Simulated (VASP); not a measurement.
# Sc (Immm) in VASP: single point with r2SCAN

Aim: the single point of Sc with r2SCAN.

All numbers are computed with VASP 6.6.1; they aren't measurements. Logs are shortened: lines on timing, memory, paths and dates and some standing lists are left out, and cuts for length are marked.

### Step 1. The cell of the first run

The structure is orthorhombic, space group Immm (No. 71). Conventional cell: a = 3.435 Å, b = 3.834 Å, c = 3.854 Å, α = 90.00°, β = 90.00°, γ = 90.00°. Within 4.2 Å of Sc (site symmetry mmm) lie 14 Sc at 3.22 to 3.85 Å.

### Step 2. Single point, r2SCAN (strain +0.0050 x Voigt [1, 0, 0, 0, 0, 0])

POSCAR

```
Sc
1.0
   -1.9267915133      1.9172054859      1.7176030000
    1.9267915133     -1.9172054859      1.7176030000
    1.9267915133      1.9172054859     -1.7176030000
Sc
1
Direct
    0.0000000000      0.0000000000      0.0000000000
```

INCAR.step1

```
ALGO     = Normal         # electronic algorithm
EDIFF    = 1E-4           # SCF threshold, eV
ENCUT    = 520            # plane-wave cutoff, eV
GGA      = PE             # functional
ISMEAR   = 0              # smearing method
LASPH    = True           # aspherical terms in the spheres
LCHARG   = False          # write CHGCAR
LREAL    = False          # projectors in reciprocal space
LWAVE    = True           # write WAVECAR
NBANDS   = 12             # bands
NELM     = 100            # most SCF steps
PREC     = Accurate       # precision mode
SIGMA    = 0.15           # smearing width, eV
```

INCAR.step2

```
ALGO     = Normal         # electronic algorithm
EDIFF    = 1E-6           # SCF threshold, eV
ENCUT    = 520            # plane-wave cutoff, eV
ISIF     = 2              # what is computed and relaxed
ISMEAR   = 0              # smearing method
ISTART   = 1            
LASPH    = True           # aspherical terms in the spheres
LCHARG   = False          # write CHGCAR
LMIXTAU  = True         
LREAL    = False          # projectors in reciprocal space
LWAVE    = False          # write WAVECAR
METAGGA  = R2SCAN         # meta-GGA
NBANDS   = 12             # bands
NELM     = 100            # most SCF steps
PREC     = Accurate       # precision mode
SIGMA    = 0.15           # smearing width, eV
```

KPOINTS

```
k-points
0
Gamma
  18 18 18
```

Potentials or basis: VASP PAW PBE potentials, release 64 (Sc_sv).

Started as:

```
> cat potpaw_PBE.64/Sc_sv/POTCAR > POTCAR
> cp INCAR.step1 INCAR
> mpirun -np 1 vasp_std > vasp.out
> cp INCAR.step2 INCAR
> mpirun -np 1 vasp_std > vasp.out
```

OUTCAR:

```text
EDIFF = 1E-6
   ENCUT = 520
   ISIF = 2
   ISMEAR = 0
   ISTART = 1
   LASPH = True
   LREAL = False
   METAGGA = R2SCAN
   NELM = 100
   PREC = Accurate

 ion  position               nearest neighbor table
   1  0.000  0.000  0.000-

  LATTYP: Found a body centered orthorhombic cell.
 ALAT       =     3.4352060000
 B/A-ratio  =     1.1162099076
 C/A-ratio  =     1.1217909571

  Lattice vectors:

 A1 = (  -1.9267915133,   1.9172054859,  -1.7176030000)
 A2 = (  -1.9267915133,  -1.9172054859,   1.7176030000)
 A3 = (   1.9267915133,   1.9172054859,   1.7176030000)

Analysis of symmetry for initial positions (statically):
=====================================================================
 Subroutine PRICEL returns:
 Original cell was already a primitive cell.

 Routine SETGRP: Setting up the symmetry group for a
 body centered orthorhombic supercell.

 Subroutine GETGRP returns: Found  8 space group operations
 (whereof  8 operations were pure point group operations)
 out of a pool of  8 trial point group operations.

The static configuration has the point symmetry D_2h.

Analysis of symmetry for dynamics (positions and initial velocities):
=====================================================================
 Subroutine PRICEL returns:
 Original cell was already a primitive cell.

 Routine SETGRP: Setting up the symmetry group for a
 body centered orthorhombic supercell.

 Subroutine GETGRP returns: Found  8 space group operations
 (whereof  8 operations were pure point group operations)
 out of a pool of  8 trial point group operations.

The dynamic configuration has the point symmetry D_2h.

 Subroutine INISYM returns: Found  8 space group operations
 (whereof  8 operations are pure point group operations),
 and found     1 'primitive' translations

----------------------------------------------------------------------------------------

                                     Primitive cell

  volume of cell :      25.3797

  direct lattice vectors                    reciprocal lattice vectors
    -1.926791513  1.917205486  1.717603000     0.000000000  0.260796249  0.291103357
     1.926791513 -1.917205486  1.717603000     0.259498756  0.000000000  0.291103357
     1.926791513  1.917205486 -1.717603000     0.259498756  0.260796249  0.000000000

  length of vectors
     3.215332405  3.215332405  3.215332405     0.390839927  0.389975344  0.367905270

  position of ions in fractional coordinates (direct lattice)
     0.000000000  0.000000000  0.000000000

  ion indices of the primitive-cell ions
   primitive index   ion index
                 1           1

----------------------------------------------------------------------------------------

 KPOINTS: k-points

Automatic generation of k-mesh.
 Grid dimensions read from file:
 generate k-points for:   18   18   18

 Generating k-lattice:

  Cartesian coordinates                     Fractional coordinates (reciprocal lattice)
     0.000000000  0.014488681  0.016172409     0.055555556  0.000000000  0.000000000
     0.014416598  0.000000000  0.016172409     0.000000000  0.055555556  0.000000000
     0.014416598  0.014488681  0.000000000     0.000000000  0.000000000  0.055555556

  Length of vectors
     0.021713329  0.021665297  0.020439182

  Shift w.r.t. Gamma in fractional coordinates (k-lattice)
     0.000000000  0.000000000  0.000000000

 Subroutine IBZKPT returns following result:
 ===========================================

 Found    865 irreducible k-points:

 Following reciprocal coordinates:
            Coordinates               Weight
  0.000000  0.000000  0.000000      1.000000
  0.055556  0.000000 -0.000000      4.000000
  0.111111  0.000000 -0.000000      4.000000
  0.166667  0.000000 -0.000000      4.000000
  0.222222  0.000000  0.000000      4.000000
  0.277778  0.000000  0.000000      4.000000
[... 16 lines left out ...]
 -0.333333  0.055556  0.000000      8.000000
 -0.277778  0.055556  0.000000      8.000000
 [... further k-points ...]
   k-points           NKPTS =    865   k-points in BZ     NKDIM =    865   number of bands    NBANDS=     12
   number of dos      NEDOS =    301   number of ions     NIONS =      1
   total plane-waves  NPLWV =  13824
   dimension x,y,z NGX =    24 NGY =   24 NGZ =   24
   dimension x,y,z NGXF=    48 NGYF=   48 NGZF=   48
   ions per type =               1
   NGX,Y,Z   is equivalent  to a cutoff of  12.41, 12.41, 12.41 a.u.
   NGXF,Y,Z  is equivalent  to a cutoff of  24.82, 24.82, 24.82 a.u.
 SYSTEM =  unknown system
   PREC   = accura    normal or accurate (medium, high low for compatibility)
   ISTART =      1    job   : 0-new  1-cont  2-samecut
   ICHARG =      0    charge: 1-file 2-atom 10-const
   ISPIN  =      1    spin polarized calculation?
   LNONCOLLINEAR =      F non collinear calculations
   LSORBIT =      F    spin-orbit coupling
   LASPH  =      T    aspherical Exc in radial PAW
   ENCUT  =  520.0 eV  38.22 Ry    6.18 a.u.   5.98  5.98  5.98*2*pi/ulx,y,z
   NELM   =    100;   NELMIN=  2; NELMDL=  0     # of ELM steps
   EDIFF  = 0.1E-05   stopping-criterion for ELM
   LREAL  =      F    real-space projection
   EDIFFG = 0.1E-04   stopping-criterion for IOM
   NSW    =      0    number of steps for IOM
   IBRION =     -1    ionic relax: 0-MD 1-quasi-New 2-CG
   NFREE  =      0    steps in history (QN), initial steepest desc. (CG)
   ISIF   =      2    stress and relaxation
   ISYM   =      2    0-nonsym 1-usesym 2-fastsym
   POTIM  = 0.5000    time-step for ionic-motion
   TEBEG  =    0.0;   TEEND  =   0.0 temperature during run
   PSTRESS=    0.0 pullay stress
   NELECT =      11.0000    total number of electrons
   NUPDOWN=      -1.0000    fix difference up-down
   EMIN   =  10.00;   EMAX   =-10.00  energy-range for DOS
   EFERMI =   0.00;   METHOD = LEGACY
   ISMEAR =     0;   SIGMA  =   0.15  broadening in eV -4-tet -1-fermi 0-gaus
   EFERMI_NEDOS =   21; number of points for ismear=-14 and -15
   IALGO  =     38    algorithm
   IMIX   =      4    mixing-type and parameters
     AMIX     =   0.40;   BMIX     =  1.00
     AMIX_MAG =   1.60;   BMIX_MAG =  1.00
  volume/ion in A,a.u.               =      25.38       171.27
  Fermi-wavevector in a.u.,A,eV,Ry     =   1.238921  2.341222 20.883931  1.534926
  Thomas-Fermi vector in A             =   2.373426
   LORBIT       =      0    0 simple, 1 ext, 2 COOP (PROOUT), +10 PAW based schemes
   METAGGA = R2SCAN    functional components
   LHFCALC =     F    Hartree Fock is set to
   AEXX    =    0.0000 exact exchange contribution
   IVDW    =     0    specifies the selected vdW correction
   LEPSILON=     F    determine dielectric tensor
   LRPA    =     F    only Hartree local field effects (RPA)
 non-spin polarized calculation
 Gauss-broadening in eV      SIGMA  =   0.15
  energy-cutoff  :      520.00
  volume of cell :       25.38
 maximum number of plane-waves:       703
   NGX = 11   NGY = 11   NGZ = 11

 number of electron      11.0000004 magnetization

 Free energy of the ion-electron system (eV)
  ---------------------------------------------------
  ext. energy  EPLUGINS =         0.00000000
  ---------------------------------------------------
  free energy    TOTEN  =       -11.27917198 eV

  energy without entropy =      -11.25531167  energy(sigma->0) =      -11.26724183

 E-fermi :   3.6769     XC(G=0): -10.4730

 val. band max:        3.6768532343   @ k =   0.4444  -0.2778   0.0556
 cond. band min:       3.6805031856   @ k =   0.5000  -0.2222   0.0556
 fundamental gap:      0.0036499513
 Fermi energy:         3.6769417841

 k-point     1 :       0.0000    0.0000    0.0000
  band No.  band energies     occupation
      1     -48.1261      2.00000
      2     -25.5822      2.00000
      3     -25.5814      2.00000
      4     -25.5439      2.00000
      5      -1.8759      2.00000
      6       4.9017      0.00000
      7       5.6263      0.00000
      8       5.6522      0.00000
      9       6.1648      0.00000
     10       6.9947      0.00000
     11      17.5253      0.00000
     12      17.5844      0.00000

 k-point     2 :       0.0556    0.0000   -0.0000
  band No.  band energies     occupation
      1     -48.1243      2.00000
      2     -25.5874      2.00000
      3     -25.5859      2.00000
      4     -25.5503      2.00000
      5      -1.7869      2.00000
      6       4.9149      0.00000
      7       5.6209      0.00000
      8       5.6225      0.00000
      9       6.1747      0.00000
     10       6.9516      0.00000
     11      17.5706      0.00000
     12      17.6082      0.00000

 k-point     3 :       0.1111    0.0000   -0.0000
  band No.  band energies     occupation
      1     -48.1190      2.00000
      2     -25.6121      2.00000
      3     -25.5966      2.00000
      4     -25.5611      2.00000
      5      -1.5244      2.00000
      6       4.9063      0.00000
      7       5.5025      0.00000
      8       5.6610      0.00000
      9       6.2269      0.00000
     10       6.8521      0.00000
     11      17.4554      0.00000
     12      17.8346      0.00000

 k-point     4 :       0.1667    0.0000   -0.0000
  band No.  band energies     occupation
      1     -48.1108      2.00000
      2     -25.6588      2.00000
      3     -25.6129      2.00000
      4     -25.5683      2.00000
      5      -1.1022      2.00000
      6       4.7945      0.00000
      7       5.2595      0.00000
      8       5.8468      0.00000
      9       6.3481      0.00000
     10       6.7547      0.00000
     11      16.9873      0.00000
     12      17.5141      0.00000

 k-point     5 :       0.2222    0.0000    0.0000
  band No.  band energies     occupation
      1     -48.1007      2.00000
      2     -25.7187      2.00000
      3     -25.6328      2.00000
      4     -25.5738      2.00000
      5      -0.5452      2.00000
      6       4.5960      0.00000
      7       4.9294      0.00000
      8       6.1805      0.00000
      9       6.5298      0.00000
     10       6.6927      0.00000
     11      15.8814      0.00000
     12      16.7707      0.00000
[... 228 lines left out ...]
      1     -48.0686      2.00000
      2     -25.9035      2.00000
      3     -25.6982      2.00000
      4     -25.5903      2.00000
      5       1.6482      2.00000
      6       3.9454      0.01138
      7       4.0941      0.00008
      8       6.6736      0.00000
      9       7.1777      0.00000
     10       7.7767      0.00000
     11      11.7381      0.00000
     12      14.3830      0.00000

 k-point    22 :      -0.3889    0.0556    0.0000
  band No.  band energies     occupation
      1     -48.0756      2.00000
      2     -25.8640      2.00000
      3     -25.6841      2.00000
      4     -25.5864      2.00000
      5       1.1189      2.00000
      6       4.0731      0.00019
      7       4.1914      0.00000
      8       6.7082      0.00000
      9       6.9529      0.00000
     10       7.3989      0.00000
     11      12.7459      0.00000
     12      14.8407      0.00000

 k-point    23 :      -0.3333    0.0556    0.0000
  band No.  band energies     occupation
      1     -48.0849      2.00000
      2     -25.8114      2.00000
      3     -25.6649      2.00000
      4     -25.5816      2.00000
      5       0.4593      2.00000
      6       4.2485      0.00000
      7       4.4292      0.00000
      8       6.6727      0.00000
      9       6.7494      0.00000
     10       6.9675      0.00000
     11      13.9886      0.00000
     12      15.4336      0.00000

 k-point    24 :      -0.2778    0.0556    0.0000
  band No.  band energies     occupation
      1     -48.0953      2.00000
      2     -25.7520      2.00000
      3     -25.6426      2.00000
      4     -25.5762      2.00000
      5      -0.2122      2.00000
      6       4.4591      0.00000
      7       4.7536      0.00000
      8       6.3758      0.00000
      9       6.5864      0.00000
     10       6.7726      0.00000
     11      15.3261      0.00000
     12      16.0655      0.00000

 [... further k-points ...]

------------------------ aborting loop because EDIFF is reached ----------------------------------------

  FORCE on cell =-STRESS in cart. coord.  units (eV):
  Direction    XX          YY          ZZ          XY          YZ          ZX
  --------------------------------------------------------------------------------------
  -------------------------------------------------------------------------------------
  Total       -0.2005338     -0.2110407      0.2285312      0.0000000      0.0000000      0.0000000
  in kB      -12.6593685    -13.3226502     14.4267974      0.0000000      0.0000000      0.0000000
  external PRESSURE =      -3.8517404 kB  Pullay stress =       0.0000000 kB

 VOLUME and BASIS-vectors are now :
 -----------------------------------------------------------------------------
  energy-cutoff  :      520.00
  volume of cell :       25.38
      direct lattice vectors                 reciprocal lattice vectors
    -1.926791513  1.917205486  1.717603000     0.000000000  0.260796249  0.291103357
     1.926791513 -1.917205486  1.717603000     0.259498756  0.000000000  0.291103357
     1.926791513  1.917205486 -1.717603000     0.259498756  0.260796249  0.000000000

 POSITION                                       TOTAL-FORCE (eV/Angst)
 -----------------------------------------------------------------------------------
      0.00000      0.00000      0.00000        -0.000000     -0.000000      0.000000
 -----------------------------------------------------------------------------------
    total drift:                                0.000000      0.000000      0.000000

  FREE ENERGIE OF THE ION-ELECTRON SYSTEM (eV)
  ---------------------------------------------------
  free  energy   TOTEN  =       -11.2791719832 eV

  energy  without entropy=      -11.2553116694  energy(sigma->0) =      -11.26724183
```

It took 4.3 min on 1 thread of Intel Xeon 6975P-C (Granite Rapids), shared host; peak memory 0.35 GiB.

What came out:

```
Free energy            : -11.2792 eV
Pressure               : -0.4 GPa
Band gap on the k mesh : zero (an odd number of electrons rules out a gap without spin polarisation)
```

Stress tensor (GPa, compression positive):
```
-1.27  0.00  0.00
 0.00 -1.33  0.00
 0.00  0.00  1.44
```

Caveat: the cell differs from its parent crystal (strain +0.0050 x Voigt [1, 0, 0, 0, 0, 0]); the PAW data sets were made with another functional, which shifts forces and pressure a little.
